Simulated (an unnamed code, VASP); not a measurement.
Si4PI in VASP and in the unnamed code

INCAR

```
PREC     = Accurate       # precision mode
ENCUT    = 600            # plane-wave cutoff, eV
EDIFF    = 1E-7           # SCF threshold, eV
ISMEAR   = 0              # smearing method
SIGMA    = 0.1            # smearing width, eV
LREAL    = F              # projectors in reciprocal space
LASPH    = T              # aspherical terms in the spheres
NELM     = 100            # most SCF steps
ALGO     = Normal         # electronic algorithm
ISIF     = 3              # what is computed and relaxed
LWAVE    = F              # write WAVECAR
LCHARG   = F              # write CHGCAR
GGA      = PE             # functional
IBRION   = 2              # ionic algorithm
NSW      = 90             # ionic steps
EDIFFG   = -0.04          # ionic threshold
```

Contents of KPOINTS:

```
Automatic mesh
0
Gamma
  6 6 2
```

File POSCAR:

```
Si4PI
1.0
    3.5649758828      0.0000000000      0.0000000000
    0.0000000000      3.5649758828      0.0000000000
    0.0000000000      0.0000000000      9.9657314904
Si P I
4 1 1
Direct
    0.5000000000      0.0000000000      0.8159479310
    0.0000000000      0.5000000000      0.1840520690
    0.5000000000      0.0000000000      0.1840520690
    0.0000000000      0.5000000000      0.8159479310
    0.0000000000      0.0000000000      0.0000000000
    0.5000000000      0.5000000000      0.5000000000
```

Input for the unnamed code:

```yaml
crystal:
  lattice:
    - [3.5649758828, 0.0, 0.0]
    - [0.0, 3.5649758828, 0.0]
    - [0.0, 0.0, 9.9657314904]
  atoms:
    - { symbol: Si, position: [0.5, 0.0, 0.815947931] }
    - { symbol: Si, position: [0.0, 0.5, 0.184052069] }
    - { symbol: Si, position: [0.5, 0.0, 0.184052069] }
    - { symbol: Si, position: [0.0, 0.5, 0.815947931] }
    - { symbol: P, position: [0.0, 0.0, 0.0] }
    - { symbol: I, position: [0.5, 0.5, 0.5] }
basis:
  ecutwfc: 420
kpoints:
  mp_grid: { grid: [6, 6, 2] }
hamiltonian:
  xc: pbe
scf:
  occupations: { method: gaussian, width: 0.1 }
  lower_state_search: "off"
output:
  forces: true
  stress: true
  eigenvalues: true
relax:
  adjacent_minimum: "off"
  f_tol: 0.04
  max_steps: 70
  cell: { stress_tol: 0.4 }
```

Change from the starting cell: species swapped into the Na4TeSe type (P4/mmm, No. 123).

Alike in both runs: task relaxation of cell and atoms; functional PBE; k mesh 6 × 6 × 2; occupations gaussian, width 0.1 eV; no spin polarisation.

```csv
,VASP,unnamed code
version,VASP 6.6.1,unnamed code
potentials or method,"VASP PAW PBE potentials, release 64 (Si, P, I)","scalar-relativistic, plane waves, PAW"
plane-wave cutoff (eV),600,420
valence electrons in the cell,28,38
```

The unnamed code gave:

```
gap on the k mesh at the Fermi level, each at its own relaxed structure (eV)  : none
relaxed volume (Å³/atom)                                                      : 20.67
relaxed length of the cell vector where the two differ most in proportion (Å) : 3.490
```

Question: Which values does VASP return?

Answer: gap on the k mesh at the Fermi level, each at its own relaxed structure (eV): none; relaxed volume (Å³/atom): 20.73; relaxed length of the cell vector where the two differ most in proportion (Å): 3.495.

A gap of «none» marks a metal or a gap that the smearing closes. VASP's potentials hold 28 valence electrons a cell and the unnamed code's 38, so a difference there can come from the potentials and not from the codes.

Neither program's run includes spin-orbit coupling.

Cost of the runs:

|  | VASP | unnamed code |
| --- | --- | --- |
| wall time | not given | 36 s |
| run on | 1 core | 1 thread |
| processor | virtual AMD Turin | Arm Neoverse N1 |
| launch command | `mpirun -np 1 vasp_std > vasp.out` | `dft run input.yaml --threads 1 --pin off --max-ram 2560MiB --backend cpu --events-out ev --progress --plain --runs-dir out` |

Each run was timed once on a host shared with other jobs, which can slow it. The unnamed code's time covers its whole relaxation, of 4 steps. The unnamed code was a development build. These times show the scale of the cost.
